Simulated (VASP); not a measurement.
# RuS2 (Pn-3m) in VASP: notebook

The runs below take RuS2 through single point, relaxation of cell and atoms, with PBE.

All numbers are computed with VASP 6.6.1; they aren't measurements. Logs are shortened: lines on timing, memory, paths and dates and some standing lists are left out, and cuts for length are marked.

## 1. The cell of the first run

Symmetry: Pn-3m, No. 224, cubic system. The conventional cell has a = 5.044 Å, b = 5.044 Å, c = 5.044 Å, α = 90.00°, β = 90.00°, γ = 90.00°. Ru (site symmetry -43m) has 4 S at 2.18 Å within 2.9 Å. Within 2.9 Å of S (site symmetry -3m) lie 2 Ru at 2.18 Å.

## 2. Single point, PBE

Input file INCAR:

```
PREC = Accurate
ENCUT = 520
EDIFF = 1E-6
ISMEAR = 0
SIGMA = 0.1
LREAL = F
LASPH = T
NELM = 60
ALGO = Normal
ISIF = 2
LWAVE = F
LCHARG = F
GGA = PE
NBANDS = 35
```

Input file KPOINTS:

```
regular mesh
0
Gamma
  8 8 8
```

Input file POSCAR:

```
RuS2
1.0
    5.0444548603      0.0000000000      0.0000000000
    0.0000000000      5.0444548603      0.0000000000
    0.0000000000      0.0000000000      5.0444548603
Ru S
2 4
Direct
    0.0000000000      0.0000000000      0.0000000000
    0.5000000000      0.5000000000      0.5000000000
    0.2500000000      0.2500000000      0.2500000000
    0.2500000000      0.7500000000      0.7500000000
    0.7500000000      0.7500000000      0.2500000000
    0.7500000000      0.2500000000      0.7500000000
```

Potentials or basis: VASP PAW PBE potentials, release 64 (Ru_pv, S).

Launch:

```sh
cat potpaw_PBE.64/Ru_pv/POTCAR potpaw_PBE.64/S/POTCAR > POTCAR
mpirun -np 1 vasp_std > vasp.out
```

OUTCAR:

```text
PREC = Accurate
   ENCUT = 520
   EDIFF = 1E-6
   ISMEAR = 0
   LREAL = F
   LASPH = T
   NELM = 60
   ISIF = 2
   GGA = PE

 ion  position               nearest neighbor table
   1  0.000  0.000  0.000-   3 2.18   4 2.18   5 2.18   6 2.18
   2  0.500  0.500  0.500-   3 2.18   4 2.18   5 2.18   6 2.18
   3  0.250  0.250  0.250-   1 2.18   2 2.18
   4  0.250  0.750  0.750-   1 2.18   2 2.18
   5  0.750  0.750  0.250-   1 2.18   2 2.18
   6  0.750  0.250  0.750-   1 2.18   2 2.18

  LATTYP: Found a simple cubic cell.
 ALAT       =     5.0444548603

  Lattice vectors:

 A1 = (   5.0444548603,   0.0000000000,   0.0000000000)
 A2 = (   0.0000000000,   5.0444548603,   0.0000000000)
 A3 = (   0.0000000000,   0.0000000000,   5.0444548603)

Analysis of symmetry for initial positions (statically):
=====================================================================
 Subroutine PRICEL returns:
 Original cell was already a primitive cell.

 Routine SETGRP: Setting up the symmetry group for a
 simple cubic supercell.

 Subroutine GETGRP returns: Found 48 space group operations
 (whereof 24 operations were pure point group operations)
 out of a pool of 48 trial point group operations.

The static configuration has the point symmetry T_d .
 The point group associated with its full space group is O_h .

Analysis of symmetry for dynamics (positions and initial velocities):
=====================================================================
 Subroutine PRICEL returns:
 Original cell was already a primitive cell.

 Routine SETGRP: Setting up the symmetry group for a
 simple cubic supercell.

 Subroutine GETGRP returns: Found 48 space group operations
 (whereof 24 operations were pure point group operations)
 out of a pool of 48 trial point group operations.

The dynamic configuration has the point symmetry T_d .
 The point group associated with its full space group is O_h .

 Subroutine INISYM returns: Found 48 space group operations
 (whereof 24 operations are pure point group operations),
 and found     1 'primitive' translations

----------------------------------------------------------------------------------------

                                     Primitive cell

  volume of cell :     128.3638

  direct lattice vectors                    reciprocal lattice vectors
     5.044454860  0.000000000  0.000000000     0.198237476  0.000000000  0.000000000
     0.000000000  5.044454860  0.000000000     0.000000000  0.198237476  0.000000000
     0.000000000  0.000000000  5.044454860     0.000000000  0.000000000  0.198237476

  length of vectors
     5.044454860  5.044454860  5.044454860     0.198237476  0.198237476  0.198237476

  position of ions in fractional coordinates (direct lattice)
     0.000000000  0.000000000  0.000000000
     0.500000000  0.500000000  0.500000000
     0.250000000  0.250000000  0.250000000
     0.250000000  0.750000000  0.750000000
     0.750000000  0.750000000  0.250000000
     0.750000000  0.250000000  0.750000000

  ion indices of the primitive-cell ions
   primitive index   ion index
                 1           1
                 2           2
                 3           3
                 4           4
                 5           5
                 6           6

----------------------------------------------------------------------------------------

 KPOINTS: regular mesh

Automatic generation of k-mesh.
 Grid dimensions read from file:
 generate k-points for:    8    8    8

 Generating k-lattice:

  Cartesian coordinates                     Fractional coordinates (reciprocal lattice)
     0.024779685  0.000000000  0.000000000     0.125000000  0.000000000  0.000000000
     0.000000000  0.024779685  0.000000000     0.000000000  0.125000000  0.000000000
     0.000000000  0.000000000  0.024779685     0.000000000  0.000000000  0.125000000

  Length of vectors
     0.024779685  0.024779685  0.024779685

  Shift w.r.t. Gamma in fractional coordinates (k-lattice)
     0.000000000  0.000000000  0.000000000

 Subroutine IBZKPT returns following result:
 ===========================================

 Found     35 irreducible k-points:

 Following reciprocal coordinates:
            Coordinates               Weight
  0.000000  0.000000  0.000000      1.000000
  0.125000  0.000000  0.000000      6.000000
  0.250000  0.000000  0.000000      6.000000
  0.375000  0.000000  0.000000      6.000000
  0.500000  0.000000  0.000000      3.000000
  0.125000  0.125000  0.000000     12.000000
[... 16 lines left out ...]
  0.375000  0.375000  0.125000     24.000000
  0.500000  0.375000  0.125000     24.000000
 [... further k-points ...]
   k-points           NKPTS =     35   k-points in BZ     NKDIM =     35   number of bands    NBANDS=     35
   number of dos      NEDOS =    301   number of ions     NIONS =      6
   total plane-waves  NPLWV =  64000
   dimension x,y,z NGX =    40 NGY =   40 NGZ =   40
   dimension x,y,z NGXF=    80 NGYF=   80 NGZF=   80
   ions per type =               2   4
   NGX,Y,Z   is equivalent  to a cutoff of  13.18, 13.18, 13.18 a.u.
   NGXF,Y,Z  is equivalent  to a cutoff of  26.36, 26.36, 26.36 a.u.
 SYSTEM =  unknown system
   PREC   = accura    normal or accurate (medium, high low for compatibility)
   ISTART =      0    job   : 0-new  1-cont  2-samecut
   ICHARG =      2    charge: 1-file 2-atom 10-const
   ISPIN  =      1    spin polarized calculation?
   LNONCOLLINEAR =      F non collinear calculations
   LSORBIT =      F    spin-orbit coupling
   LASPH  =      T    aspherical Exc in radial PAW
   ENCUT  =  520.0 eV  38.22 Ry    6.18 a.u.   9.38  9.38  9.38*2*pi/ulx,y,z
   NELM   =     60;   NELMIN=  2; NELMDL= -5     # of ELM steps
   EDIFF  = 0.1E-05   stopping-criterion for ELM
   LREAL  =      F    real-space projection
   EDIFFG = 0.1E-04   stopping-criterion for IOM
   NSW    =      0    number of steps for IOM
   IBRION =     -1    ionic relax: 0-MD 1-quasi-New 2-CG
   NFREE  =      0    steps in history (QN), initial steepest desc. (CG)
   ISIF   =      2    stress and relaxation
   ISYM   =      2    0-nonsym 1-usesym 2-fastsym
   POTIM  = 0.5000    time-step for ionic-motion
   TEBEG  =    0.0;   TEEND  =   0.0 temperature during run
   PSTRESS=    0.0 pullay stress
   NELECT =      52.0000    total number of electrons
   NUPDOWN=      -1.0000    fix difference up-down
   EMIN   =  10.00;   EMAX   =-10.00  energy-range for DOS
   EFERMI =   0.00;   METHOD = LEGACY
   ISMEAR =     0;   SIGMA  =   0.10  broadening in eV -4-tet -1-fermi 0-gaus
   EFERMI_NEDOS =   21; number of points for ismear=-14 and -15
   IALGO  =     38    algorithm
   IMIX   =      4    mixing-type and parameters
     AMIX     =   0.40;   BMIX     =  1.00
     AMIX_MAG =   1.60;   BMIX_MAG =  1.00
  volume/ion in A,a.u.               =      21.39       144.37
  Fermi-wavevector in a.u.,A,eV,Ry     =   1.211328  2.289078 19.964035  1.467315
  Thomas-Fermi vector in A             =   2.346847
   LORBIT       =      0    0 simple, 1 ext, 2 COOP (PROOUT), +10 PAW based schemes
   GGA     = PE    functional components
   LHFCALC =     F    Hartree Fock is set to
   AEXX    =    0.0000 exact exchange contribution
   IVDW    =     0    specifies the selected vdW correction
   LEPSILON=     F    determine dielectric tensor
   LRPA    =     F    only Hartree local field effects (RPA)
 non-spin polarized calculation
 Gauss-broadening in eV      SIGMA  =   0.10
  energy-cutoff  :      520.00
  volume of cell :      128.36
 maximum number of plane-waves:      3483
 NGX is ok and might be reduce to    40

 number of electron      51.9999999 magnetization

 Free energy of the ion-electron system (eV)
  ---------------------------------------------------
  ext. energy  EPLUGINS =         0.00000000
  ---------------------------------------------------
  free energy    TOTEN  =       -34.11829679 eV

  energy without entropy =      -34.09430474  energy(sigma->0) =      -34.10630076

 E-fermi :   4.7366     XC(G=0):  -9.8142

 val. band max:        4.7180062753   @ k =   0.2500   0.2500   0.1250
 cond. band min:       4.7492992085   @ k =   0.5000   0.2500   0.0000
 fundamental gap:      0.0312929333
 Fermi energy:         4.7366356699

 k-point     1 :       0.0000    0.0000    0.0000
  band No.  band energies     occupation
      1     -38.6540      2.00000
      2     -38.6540      2.00000
      3     -38.6540      2.00000
      4     -38.6481      2.00000
      5     -38.6481      2.00000
      6     -38.6481      2.00000
[... 27 lines left out ...]
     34      10.7671      0.00000
     35      10.7671      0.00000

 k-point     2 :       0.1250    0.0000    0.0000
  band No.  band energies     occupation
      1     -38.6539      2.00000
      2     -38.6539      2.00000
      3     -38.6538      2.00000
      4     -38.6483      2.00000
      5     -38.6482      2.00000
      6     -38.6482      2.00000
[... 27 lines left out ...]
     34      10.8591      0.00000
     35      11.1325      0.00000

 k-point     3 :       0.2500    0.0000    0.0000
  band No.  band energies     occupation
      1     -38.6536      2.00000
      2     -38.6536      2.00000
      3     -38.6532      2.00000
      4     -38.6490      2.00000
      5     -38.6484      2.00000
      6     -38.6484      2.00000
[... 27 lines left out ...]
     34      11.1038      0.00000
     35      11.9484      0.00000
[... 723 lines left out ...]
 k-point    23 :       0.3750    0.3750    0.1250
  band No.  band energies     occupation
      1     -38.6542      2.00000
      2     -38.6539      2.00000
      3     -38.6520      2.00000
      4     -38.6501      2.00000
      5     -38.6484      2.00000
      6     -38.6481      2.00000
[... 27 lines left out ...]
     34      12.0035      0.00000
     35      12.5489      0.00000

 k-point    24 :       0.5000    0.3750    0.1250
  band No.  band energies     occupation
      1     -38.6542      2.00000
      2     -38.6541      2.00000
      3     -38.6520      2.00000
      4     -38.6501      2.00000
      5     -38.6482      2.00000
      6     -38.6481      2.00000
[... 27 lines left out ...]
     34      12.3619      0.00000
     35      12.4092      0.00000

 [... further k-points ...]

------------------------ aborting loop because EDIFF is reached ----------------------------------------

  FORCE on cell =-STRESS in cart. coord.  units (eV):
  Direction    XX          YY          ZZ          XY          YZ          ZX
  --------------------------------------------------------------------------------------
  -------------------------------------------------------------------------------------
  Total       -0.1212743     -0.1212743     -0.1212743      0.0000000     -0.0000000      0.0000000
  in kB       -1.5136886     -1.5136886     -1.5136886      0.0000000     -0.0000000      0.0000000
  external PRESSURE =      -1.5136886 kB  Pullay stress =       0.0000000 kB

 VOLUME and BASIS-vectors are now :
 -----------------------------------------------------------------------------
  energy-cutoff  :      520.00
  volume of cell :      128.36
      direct lattice vectors                 reciprocal lattice vectors
     5.044454860  0.000000000  0.000000000     0.198237476  0.000000000  0.000000000
     0.000000000  5.044454860  0.000000000     0.000000000  0.198237476  0.000000000
     0.000000000  0.000000000  5.044454860     0.000000000  0.000000000  0.198237476

 POSITION                                       TOTAL-FORCE (eV/Angst)
 -----------------------------------------------------------------------------------
      0.00000      0.00000      0.00000        -0.000000     -0.000000     -0.000000
      2.52223      2.52223      2.52223        -0.000000     -0.000000     -0.000000
      1.26111      1.26111      1.26111         0.000000     -0.000000      0.000000
      1.26111      3.78334      3.78334        -0.000000      0.000000     -0.000000
      3.78334      3.78334      1.26111         0.000000      0.000000     -0.000000
      3.78334      1.26111      3.78334         0.000000      0.000000      0.000000
 -----------------------------------------------------------------------------------
    total drift:                                0.000000      0.000000     -0.000000

  FREE ENERGIE OF THE ION-ELECTRON SYSTEM (eV)
  ---------------------------------------------------
  free  energy   TOTEN  =       -34.1182967860 eV

  energy  without entropy=      -34.0943047388  energy(sigma->0) =      -34.10630076
```

Wall time 1.8 min (1 thread of Intel Xeon Platinum 8259CL at 2.50GHz (Skylake/Cascade Lake), shared host); peak memory 0.31 GiB.

Results:

- Free energy: -34.1183 eV
- Pressure: -0.2 GPa
- Band gap on the k mesh: zero (bands 26 and 27 overlap by 1.98 eV)

(Part 1 of 2 ends here.)

The gap in the log of VASP goes by the Fermi energy; the results here count the filled bands.